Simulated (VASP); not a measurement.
Here is a VASP 6.6.1 calculation.

Contents of INCAR:

```
PREC = Accurate ; ENCUT = 520
EDIFF = 1E-6 ; ISMEAR = 0
SIGMA = 0.01 ; LREAL = False
LASPH = True ; NELM = 80
ALGO = Normal ; ISIF = 2
LWAVE = False ; LCHARG = True
GGA = PE ; LELF = True
LVHAR = True ; NBANDS = 34
```

The input KPOINTS:

```
regular mesh
0
Gamma
  8 8 8
```

POSCAR

```
FeSi
1.0
    4.4479696384      0.0000000000      0.0000000000
    0.0000000000      4.4479696384      0.0000000000
    0.0000000000      0.0000000000      4.4479696384
Fe Si
4 4
Direct
    0.1359900668      0.1359900668      0.1359900668
    0.3640099332      0.8640099332      0.6359900668
    0.6359900668      0.3640099332      0.8640099332
    0.8640099332      0.6359900668      0.3640099332
    0.8407102850      0.8407102850      0.8407102850
    0.6592897150      0.1592897150      0.3407102850
    0.3407102850      0.6592897150      0.1592897150
    0.1592897150      0.3407102850      0.6592897150
```

Potentials or basis: VASP PAW PBE potentials, release 64 (Fe, Si).

The run is started by

```bash
$ cat potpaw_PBE.64/Fe/POTCAR potpaw_PBE.64/Si/POTCAR > POTCAR
$ mpirun -np 1 vasp_std > vasp.out
```

Task: Predict the pressure.

Result: 0.2 GPa.

Task: Estimate the largest force.

Result: 0.036 eV/Å.

Forces in eV/Å, atoms in the order of the input:
```
Fe   0.021  0.021  0.021
Fe  -0.021 -0.021  0.021
Fe   0.021 -0.021 -0.021
Fe  -0.021  0.021 -0.021
Si   0.002  0.002  0.002
Si  -0.002 -0.002  0.002
Si   0.002 -0.002 -0.002
Si  -0.002  0.002 -0.002
```

Spin polarisation is off, so any magnetic state and its effect on volume and gap are missing.

Timing: the PBE single point behind this (8 atoms in its input) took 3.4 min of wall time on one MPI rank of Intel Xeon 8259CL. The host was shared, so the time is rough.
